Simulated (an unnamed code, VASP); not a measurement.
## Two plane-wave programs on WSe2

INCAR

```
SYSTEM = WSe2
ALGO = Normal
DIPOL = 0.5 0.5 0.361
EDIFF = 1E-6
ENCUT = 400
GGA = PS
GGA_COMPAT = .False.
IDIPOL = 3
ISIF = 2
ISMEAR = 0
IVDW = 12
LASPH = .True.
LCHARG = .False.
LDIPOL = .True.
LREAL = .False.
LWAVE = .False.
NBANDS = 20
NELM = 120
NELMDL = -8
PREC = Accurate
SIGMA = 0.04
```

Contents of KPOINTS:

```
k-points
0
Gamma
  12 12 1
  0 0 0
```

POSCAR

```
WSe2
1.0
    3.2924392229      0.0000000000      0.0000000000
   -1.6462196114      2.8513360074      0.0000000000
    0.0000000000      0.0000000000     25.0400000000
Se W
2 1
Direct
    0.6666666667      0.3333333333      0.2947147064
    0.6666666667      0.3333333333      0.4272524282
    0.3333333333      0.6666666667      0.3610196129
```

Input for the unnamed code:

```yaml
crystal:
  lattice:
    - [3.2924392229, 0.0, 0.0]
    - [-1.6462196114, 2.8513360074, 0.0]
    - [0.0, 0.0, 25.04]
  atoms:
    - { symbol: Se, position: [0.6666666667, 0.3333333333, 0.2947147064] }
    - { symbol: W, position: [0.3333333333, 0.6666666667, 0.3610196129] }
    - { symbol: Se, position: [0.6666666667, 0.3333333333, 0.4272524282] }
basis:
  ecutwfc: 420
kpoints:
  mp_grid: { grid: [12, 12, 1] }
hamiltonian:
  xc: pbesol
  dispersion: d3bj
  pseudopotentials: { kind: paw, paw: { folder: soft_1 } }
scf:
  occupations: { method: gaussian, width: 0.04 }
  n_extra_bands: 7
  max_iter: 160
output:
  forces: true
  eigenvalues: true
  write_density: true
  write_potential: true
  elf: true
  volumetric_format: npy
efield:
  axis: 3
  dipole_correction: true
```

Alike in both runs: task single point; functional PBEsol; dispersion D3(BJ); k mesh 12 × 12 × 1; occupations gaussian, width 0.04 eV; no spin polarisation.

|  | VASP | unnamed code |
| --- | --- | --- |
| version | VASP 6.6.1 | unnamed code |
| potentials or method | VASP PAW PBE potentials, release 64 (Se, W_sv), cutoff 400 eV | scalar-relativistic, plane waves, PAW |
| valence electrons in the cell | 26 | 46 |

|  | VASP | unnamed code | unnamed code less VASP |
| --- | --- | --- | --- |
| gap on the k mesh at the Fermi level (eV) | 1.59 | 1.59 | +0.004 |
| least direct gap on the mesh (eV) | 1.59 | 1.59 | +0.004 |
| rms of the force components (eV/Å) | 0.043 | 0.017 | -0.0266 |

VASP's potentials were made for PBE, not for PBEsol, and the unnamed code warns of the same on its side. VASP's potentials hold 26 valence electrons a cell and the unnamed code's 46, so a difference there can come from the potentials and not from the codes.

Neither program's run includes spin-orbit coupling.

Run times:

- unnamed code: 11 s of wall time on 2 threads of an Arm Neoverse V1, started by `dft run input.yaml --threads 2 --pin off --max-ram 5120MiB --backend cpu --events-out ev --progress --plain --runs-dir out`.

Each time is that of a single run on a host shared with other jobs, which can slow it. A time includes anything else that the run computed. The unnamed code was a development build.
